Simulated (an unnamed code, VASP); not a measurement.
**InBi in VASP and in the unnamed code**

```
CELL_PARAMETERS angstrom
0.05342 3.38078 3.38078
3.38078 0.05342 3.38078
3.43420 3.43420 0.00000
ATOMIC_POSITIONS crystal
In 0.00282 0.00282 0.99718
Bi 0.24718 0.24718 0.25282
```

Change from the starting cell: shear xy strain +3.2%.

Alike in both runs: task single point; functional r2SCAN; k mesh 6 × 6 × 6; occupations fermi-dirac, width 0.02 eV; no spin polarisation.

```csv
,VASP,unnamed code
version,VASP 6.6.1,unnamed code
potentials or method,"VASP PAW PBE potentials, release 64 (In_d, Bi_d)","plane waves, PAW"
plane-wave cutoff (eV),520,500
valence electrons in the cell,28,28
```

```csv
,VASP,unnamed code,unnamed code less VASP
pressure (GPa),-0.1,0.0,+0.04
"traceless stress, the component that is largest in VASP (GPa)",-0.60,-0.60,+0.001
```

VASP's potentials were made for PBE, not for r2SCAN. The functional is the same, so the differences come from potentials, cutoffs and numerics.

Neither program's run includes spin-orbit coupling.
